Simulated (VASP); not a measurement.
## Zn: single point with LDA

Crystal: Zn.

```
Zn
1.0
    -1.82775    1.52973    1.22687
     1.52973   -1.82775    1.22687
     3.09916    3.09916   -1.77269
Zn
2
Direct
  0.95060 0.04940 0.00000
  0.79940 0.20060 0.50000
```

| Property | Result |
| --- | --- |
| Program | VASP 6.6.1 |
| Task | single point |
| Functional | LDA |
| Potentials or basis | VASP PAW LDA potentials, release 64 (Zn) |
| Cutoff | 520 eV |
| k mesh | 17 × 17 × 9 |
| Occupations | fermi-dirac, width 0.1 eV |
| Spin | no spin polarisation |
| Dipole correction | no |
| Further INCAR settings | ALGO = Normal; EDIFF = 1e-06; NBANDS = 19 |

```
Pressure               : 19.5 GPa
Largest force          : 0.123 eV/Å
Band gap on the k mesh : zero (bands 12 and 13 overlap by 2.40 eV)
```

Forces on the atoms (eV/Å):
```
Zn  -0.087  0.087  0.000
Zn   0.087 -0.087  0.000
```

Stress tensor (GPa, compression positive):
```
17.28  2.77 -0.21
 2.77 17.28 -0.21
-0.21 -0.21 23.83
```

Levels at points of the mesh, in eV from the Fermi level:
```
           k point  band 9  band 10  band 11  band 12  band 13  band 14  band 15  band 16
(0.00, 0.00, 0.00)   -8.30    -7.90    -7.66    -3.73    -0.23    14.42    15.92    17.63
```

Wall time 3 min on 1 thread of Intel(R) Xeon(R) Platinum 8488C (Sapphire Rapids), on a shared host, peak memory 0.33 GiB.

Caveat: the stress differs along the axes, from 17 to 24 GPa.
